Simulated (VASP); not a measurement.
# Ru (P2_1/m) in VASP: notebook

The runs below take Ru through single point, with PBEsol.

All numbers are computed with VASP 6.6.1; they aren't measurements. Logs are shortened: lines on timing, memory, paths and dates and some standing lists are left out, and cuts for length are marked.

## 1. The cell of the first run

It takes space group P2_1/m (No. 11, monoclinic). Conventional cell: a = 2.690 Å, b = 4.252 Å, c = 2.690 Å, α = 90.00°, β = 120.00°, γ = 90.00°. Ru (site symmetry m) has 12 Ru at 2.50 to 2.79 Å within 3.3 Å.

## 2. Single point, PBEsol (atoms displaced along a vibrational mode)

Contents of INCAR:

```
SYSTEM = Ru
  ALGO = Fast
  EDIFF = 1E-6
  ENCUT = 520
  GGA = PS
  ISIF = 2
  ISMEAR = 0
  LASPH = .True.
  LCHARG = .True.
  LELF = .True.
  LREAL = .False.
  LVHAR = .True.
  LWAVE = .False.
  NBANDS = 21
  NELM = 80
  PREC = Accurate
  SIGMA = 0.15
```

Contents of KPOINTS:

```
k-points
0
Gamma
  18 18 10
  0 0 0
```

Contents of POSCAR:

```
Ru
1.0
    2.6896847532      0.0000000000      0.0000000000
   -1.3448423766      2.3293353245      0.0000000000
    0.0000000000      0.0000000000      4.2523798378
Ru
2
Direct
    0.2812826237      0.6666666667      0.2500000000
    0.7187173763      0.3333333333      0.7500000000
```

Potentials or basis: VASP PAW PBE potentials, release 64 (Ru_pv).

Launch:

```bash
cat potpaw_PBE.64/Ru_pv/POTCAR > POTCAR
mpirun -np 1 vasp_std > vasp.out
```

OUTCAR:

```text
SYSTEM = Ru
   EDIFF = 1E-6
   ENCUT = 520
   GGA = PS
   ISIF = 2
   ISMEAR = 0
   LASPH = .True.
   LREAL = .False.
   NELM = 80
   PREC = Accurate

 ion  position               nearest neighbor table
   1  0.281  0.667  0.250-   2 2.50   2 2.50   2 2.65   2 2.65   2 2.79   2 2.79
   2  0.719  0.333  0.750-   1 2.50   1 2.50   1 2.65   1 2.65   1 2.79   1 2.79

  LATTYP: Found a hexagonal cell.
 ALAT       =     2.6896847532
 C/A-ratio  =     1.5809956289

  Lattice vectors:

 A1 = (   2.6896847532,   0.0000000000,   0.0000000000)
 A2 = (  -1.3448423766,   2.3293353245,   0.0000000000)
 A3 = (   0.0000000000,   0.0000000000,   4.2523798378)

Analysis of symmetry for initial positions (statically):
=====================================================================
 Subroutine PRICEL returns:
 Original cell was already a primitive cell.

 Routine SETGRP: Setting up the symmetry group for a
 hexagonal supercell.

 Subroutine GETGRP returns: Found  4 space group operations
 (whereof  2 operations were pure point group operations)
 out of a pool of 24 trial point group operations.

The static configuration has the point symmetry S_2 .
 The point group associated with its full space group is C_2h.

Analysis of symmetry for dynamics (positions and initial velocities):
=====================================================================
 Subroutine PRICEL returns:
 Original cell was already a primitive cell.

 Routine SETGRP: Setting up the symmetry group for a
 hexagonal supercell.

 Subroutine GETGRP returns: Found  4 space group operations
 (whereof  2 operations were pure point group operations)
 out of a pool of 24 trial point group operations.

The dynamic configuration has the point symmetry S_2 .
 The point group associated with its full space group is C_2h.

 Subroutine INISYM returns: Found  4 space group operations
 (whereof  2 operations are pure point group operations),
 and found     1 'primitive' translations

----------------------------------------------------------------------------------------

                                     Primitive cell

  volume of cell :      26.6419

  direct lattice vectors                    reciprocal lattice vectors
     2.689684753  0.000000000  0.000000000     0.371790783  0.214653509  0.000000000
    -1.344842377  2.329335325  0.000000000     0.000000000  0.429307017  0.000000000
     0.000000000  0.000000000  4.252379838     0.000000000  0.000000000  0.235162436

  length of vectors
     2.689684753  2.689684753  4.252379838     0.429307017  0.429307017  0.235162436

  position of ions in fractional coordinates (direct lattice)
     0.281282624  0.666666667  0.250000000
     0.718717376  0.333333333  0.750000000

  ion indices of the primitive-cell ions
   primitive index   ion index
                 1           1
                 2           2

----------------------------------------------------------------------------------------

 KPOINTS: k-points

Automatic generation of k-mesh.
 Grid dimensions read from file:
 generate k-points for:   18   18   10

 Generating k-lattice:

  Cartesian coordinates                     Fractional coordinates (reciprocal lattice)
     0.020655043  0.011925195  0.000000000     0.055555556 -0.000000000  0.000000000
     0.000000000  0.023850390  0.000000000     0.000000000  0.055555556  0.000000000
     0.000000000  0.000000000  0.023516244     0.000000000  0.000000000  0.100000000

  Length of vectors
     0.023850390  0.023850390  0.023516244

  Shift w.r.t. Gamma in fractional coordinates (k-lattice)
     0.000000000  0.000000000  0.000000000

 Subroutine IBZKPT returns following result:
 ===========================================

 Found    984 irreducible k-points:

 Following reciprocal coordinates:
            Coordinates               Weight
  0.000000  0.000000  0.000000      1.000000
  0.055556 -0.000000  0.000000      2.000000
  0.000000  0.055556  0.000000      2.000000
 -0.055556  0.055556  0.000000      2.000000
  0.111111 -0.000000  0.000000      2.000000
  0.000000  0.111111  0.000000      2.000000
[... 16 lines left out ...]
  0.444444  0.000000  0.000000      2.000000
  0.000000  0.444444  0.000000      2.000000
 [... further k-points ...]
   k-points           NKPTS =    984   k-points in BZ     NKDIM =    984   number of bands    NBANDS=     21
   number of dos      NEDOS =    301   number of ions     NIONS =      2
   total plane-waves  NPLWV =  12800
   dimension x,y,z NGX =    20 NGY =   20 NGZ =   32
   dimension x,y,z NGXF=    40 NGYF=   40 NGZF=   64
   ions per type =               2
   NGX,Y,Z   is equivalent  to a cutoff of  12.36, 12.36, 12.51 a.u.
   NGXF,Y,Z  is equivalent  to a cutoff of  24.72, 24.72, 25.02 a.u.
 SYSTEM =  Ru
   PREC   = accura    normal or accurate (medium, high low for compatibility)
   ISTART =      0    job   : 0-new  1-cont  2-samecut
   ICHARG =      2    charge: 1-file 2-atom 10-const
   ISPIN  =      1    spin polarized calculation?
   LNONCOLLINEAR =      F non collinear calculations
   LSORBIT =      F    spin-orbit coupling
   LASPH  =      T    aspherical Exc in radial PAW
   ENCUT  =  520.0 eV  38.22 Ry    6.18 a.u.   5.00  5.00  7.91*2*pi/ulx,y,z
   NELM   =     80;   NELMIN=  2; NELMDL= -5     # of ELM steps
   EDIFF  = 0.1E-05   stopping-criterion for ELM
   LREAL  =      F    real-space projection
   EDIFFG = 0.1E-04   stopping-criterion for IOM
   NSW    =      0    number of steps for IOM
   IBRION =     -1    ionic relax: 0-MD 1-quasi-New 2-CG
   NFREE  =      0    steps in history (QN), initial steepest desc. (CG)
   ISIF   =      2    stress and relaxation
   ISYM   =      2    0-nonsym 1-usesym 2-fastsym
   POTIM  = 0.5000    time-step for ionic-motion
   TEBEG  =    0.0;   TEEND  =   0.0 temperature during run
   PSTRESS=    0.0 pullay stress
   NELECT =      28.0000    total number of electrons
   NUPDOWN=      -1.0000    fix difference up-down
   EMIN   =  10.00;   EMAX   =-10.00  energy-range for DOS
   EFERMI =   0.00;   METHOD = LEGACY
   ISMEAR =     0;   SIGMA  =   0.15  broadening in eV -4-tet -1-fermi 0-gaus
   EFERMI_NEDOS =   21; number of points for ismear=-14 and -15
   IALGO  =     68    algorithm
   IMIX   =      4    mixing-type and parameters
     AMIX     =   0.40;   BMIX     =  1.00
     AMIX_MAG =   1.60;   BMIX_MAG =  1.00
  volume/ion in A,a.u.               =      13.32        89.89
  Fermi-wavevector in a.u.,A,eV,Ry     =   1.664456  3.145366 37.693775  2.770414
  Thomas-Fermi vector in A             =   2.750997
   LORBIT       =      0    0 simple, 1 ext, 2 COOP (PROOUT), +10 PAW based schemes
   GGA     = PS    functional components
   LHFCALC =     F    Hartree Fock is set to
   AEXX    =    0.0000 exact exchange contribution
   IVDW    =     0    specifies the selected vdW correction
   LEPSILON=     F    determine dielectric tensor
   LRPA    =     F    only Hartree local field effects (RPA)
 non-spin polarized calculation
 RMM-DIIS sequential band-by-band and
 Gauss-broadening in eV      SIGMA  =   0.15
  energy-cutoff  :      520.00
  volume of cell :       26.64
 maximum number of plane-waves:       738
   NGX =  9   NGY =  9   NGZ = 15

 number of electron      27.9999998 magnetization

 Free energy of the ion-electron system (eV)
  ---------------------------------------------------
  ext. energy  EPLUGINS =         0.00000000
  ---------------------------------------------------
  free energy    TOTEN  =       -20.06249167 eV

  energy without entropy =      -20.04228315  energy(sigma->0) =      -20.05238741

 E-fermi :  13.1223     XC(G=0): -14.3901

 val. band max:       13.1219921157   @ k =  -0.2222   0.2778  -0.4000
 cond. band min:      13.1229193767   @ k =   0.2778   0.0000   0.0000
 fundamental gap:      0.0009272609
 Fermi energy:        13.1223284072

 k-point     1 :       0.0000    0.0000    0.0000
  band No.  band energies     occupation
      1     -30.6688      2.00000
      2     -29.6814      2.00000
      3     -29.4949      2.00000
      4     -29.4567      2.00000
      5     -29.3915      2.00000
      6     -29.3417      2.00000
[... 13 lines left out ...]
     20      23.3660      0.00000
     21      23.7181      0.00000

 k-point     2 :       0.0556   -0.0000    0.0000
  band No.  band energies     occupation
      1     -30.6561      2.00000
      2     -29.7033      2.00000
      3     -29.5103      2.00000
      4     -29.4602      2.00000
      5     -29.4120      2.00000
      6     -29.3487      2.00000
[... 13 lines left out ...]
     20      23.3658      0.00000
     21      23.6941      0.00000

 k-point     3 :       0.0000    0.0556    0.0000
  band No.  band energies     occupation
      1     -30.6576      2.00000
      2     -29.6964      2.00000
      3     -29.5125      2.00000
      4     -29.4695      2.00000
      5     -29.4072      2.00000
      6     -29.3470      2.00000
[... 13 lines left out ...]
     20      23.3658      0.00000
     21      23.6968      0.00000

 k-point     4 :      -0.0556    0.0556    0.0000
  band No.  band energies     occupation
      1     -30.6601      2.00000
      2     -29.6893      2.00000
      3     -29.5249      2.00000
      4     -29.4750      2.00000
      5     -29.3962      2.00000
      6     -29.3441      2.00000
[... 13 lines left out ...]
     20      23.3659      0.00000
     21      23.6996      0.00000

 k-point     5 :       0.1111   -0.0000    0.0000
  band No.  band energies     occupation
      1     -30.6186      2.00000
      2     -29.7665      2.00000
      3     -29.5460      2.00000
      4     -29.5112      2.00000
      5     -29.4375      2.00000
      6     -29.3694      2.00000
[... 13 lines left out ...]
     20      23.3658      0.00000
     21      23.6236      0.00000
[... 382 lines left out ...]
     20      23.8609      0.00000
     21      23.9274      0.00000

 k-point    22 :      -0.3889    0.3889    0.0000
  band No.  band energies     occupation
      1     -30.3879      2.00000
      2     -30.2982      2.00000
      3     -30.0659      2.00000
      4     -29.8552      2.00000
      5     -29.5294      2.00000
      6     -29.4355      2.00000
[... 13 lines left out ...]
     20      23.3651      0.00000
     21      23.6566      0.00000

 k-point    23 :       0.4444    0.0000    0.0000
  band No.  band energies     occupation
      1     -30.3812      2.00000
      2     -30.2283      2.00000
      3     -30.0492      2.00000
      4     -29.7867      2.00000
      5     -29.7736      2.00000
      6     -29.5309      2.00000
[... 13 lines left out ...]
     20      25.7590      0.00000
     21      26.5976      0.00000

 k-point    24 :       0.0000    0.4444    0.0000
  band No.  band energies     occupation
      1     -30.3639      2.00000
      2     -30.2004      2.00000
      3     -30.1812      2.00000
      4     -29.8067      2.00000
      5     -29.6163      2.00000
      6     -29.5702      2.00000
[... 13 lines left out ...]
     20      24.0572      0.00000
     21      24.7715      0.00000

 [... further k-points ...]

------------------------ aborting loop because EDIFF is reached ----------------------------------------

  FORCE on cell =-STRESS in cart. coord.  units (eV):
  Direction    XX          YY          ZZ          XY          YZ          ZX
  --------------------------------------------------------------------------------------
  -------------------------------------------------------------------------------------
  Total        0.1466363      0.3317128      1.4855842      0.8826308      0.0000000      0.0000000
  in kB        8.8183351     19.9483692     89.3392699     53.0791836      0.0000000      0.0000000
  external PRESSURE =      39.3686581 kB  Pullay stress =       0.0000000 kB

 VOLUME and BASIS-vectors are now :
 -----------------------------------------------------------------------------
  energy-cutoff  :      520.00
  volume of cell :       26.64
      direct lattice vectors                 reciprocal lattice vectors
     2.689684753  0.000000000  0.000000000     0.371790783  0.214653509  0.000000000
    -1.344842377  2.329335325  0.000000000     0.000000000  0.429307017  0.000000000
     0.000000000  0.000000000  4.252379838     0.000000000  0.000000000  0.235162436

 POSITION                                       TOTAL-FORCE (eV/Angst)
 -----------------------------------------------------------------------------------
     -0.14000      1.55289      1.06309         2.001772     -0.167447      0.000000
      1.48484      0.77645      3.18928        -2.001772      0.167447      0.000000
 -----------------------------------------------------------------------------------
    total drift:                                0.000000     -0.000000      0.000000

  FREE ENERGIE OF THE ION-ELECTRON SYSTEM (eV)
  ---------------------------------------------------
  free  energy   TOTEN  =       -20.0624916652 eV

  energy  without entropy=      -20.0422831478  energy(sigma->0) =      -20.05238741
```

Wall time 3.8 min (1 thread of AMD EPYC 9R45 (Zen 5), shared host); peak memory 0.46 GiB.

Results:

| Property | Result |
| --- | --- |
| Free energy | -20.0625 eV |
| Pressure | 3.9 GPa |
| Largest force | 2.009 eV/Å |
| Band gap on the k mesh | zero (bands 14 and 15 overlap by 3.09 eV) |

Forces on the atoms (eV/Å):
```
Ru   2.002 -0.167  0.000
Ru  -2.002  0.167  0.000
```

Stress tensor (GPa, compression positive):
```
0.88 5.31 0.00
5.31 1.99 0.00
0.00 0.00 8.93
```

Caveat: the cell differs from its parent crystal (atoms displaced along a vibrational mode); the stress differs along the axes, from 1 to 9 GPa; the PAW data sets were made with another functional, which shifts forces and pressure a little.

## 3. Single point, PBEsol (atoms displaced along a vibrational mode)

Contents of INCAR:

```
SYSTEM = Ru
ALGO = Fast
EDIFF = 1E-7
ENCUT = 520
GGA = PS
ISIF = 2
ISMEAR = 0
LASPH = .TRUE.
LCHARG = .FALSE.
LREAL = .FALSE.
LWAVE = .FALSE.
NBANDS = 21
NELM = 60
PREC = Accurate
SIGMA = 0.15
```

Contents of KPOINTS:

```
k-points
0
G
  18 18 10
  0 0 0
```

Contents of POSCAR:

```
Ru
1.0
    2.6896847532      0.0000000000      0.0000000000
   -1.3448423766      2.3293353245      0.0000000000
    0.0000000000      0.0000000000      4.2523798378
Ru
2
Direct
    0.2986452533      0.6666666667      0.2500000000
    0.7013547467      0.3333333333      0.7500000000
```

Potentials or basis: VASP PAW PBE potentials, release 64 (Ru_pv).

Launch:

```bash
cat potpaw_PBE.64/Ru_pv/POTCAR > POTCAR
mpirun -np 1 vasp_std > vasp.out
```

Wall time 4 min (1 thread of AMD EPYC 9R45 (Zen 5), shared host); peak memory 0.46 GiB.

It converged, with:

| Property | Result |
| --- | --- |
| Free energy | -20.2204 eV |
| Pressure | 1.7 GPa |
| Largest force | 1.372 eV/Å |
| Band gap on the k mesh | zero (bands 14 and 15 overlap by 3.15 eV) |

Forces in eV/Å, atoms in the order of the input:
```
Ru   1.370 -0.073  0.000
Ru  -1.370  0.073  0.000
```

Stress tensor (GPa, compression positive):
```
0.41 3.50 0.00
3.50 0.90 0.00
0.00 0.00 3.85
```

Levels at points of the mesh, in eV from the Fermi level:
```tsv
k point	band 12	band 13	band 14	band 15	band 16	band 17
(0.00, 0.00, 0.00)	-2.06	-1.97	-1.67	-0.81	0.51	1.24
(0.50, 0.00, 0.00)	-2.31	-1.68	1.34	1.78	2.02	4.65
(0.00, 0.50, 0.00)	-1.89	-1.79	1.48	1.65	1.87	4.13
(0.50, 0.50, 0.00)	-1.45	-1.43	1.63	1.72	2.04	3.62
(0.00, 0.00, 0.50)	-2.88	-2.68	-2.68	0.30	0.30	0.70
(0.50, 0.00, 0.50)	-1.02	1.05	1.05	1.69	1.69	2.86
(0.00, 0.50, 0.50)	-1.00	0.53	0.53	1.72	1.72	3.44
(0.50, 0.50, 0.50)	-1.18	-0.10	-0.10	1.75	1.75	4.02
```

Caveat: the cell differs from its parent crystal (atoms displaced along a vibrational mode); the PAW data sets were made with another functional, which shifts forces and pressure a little.
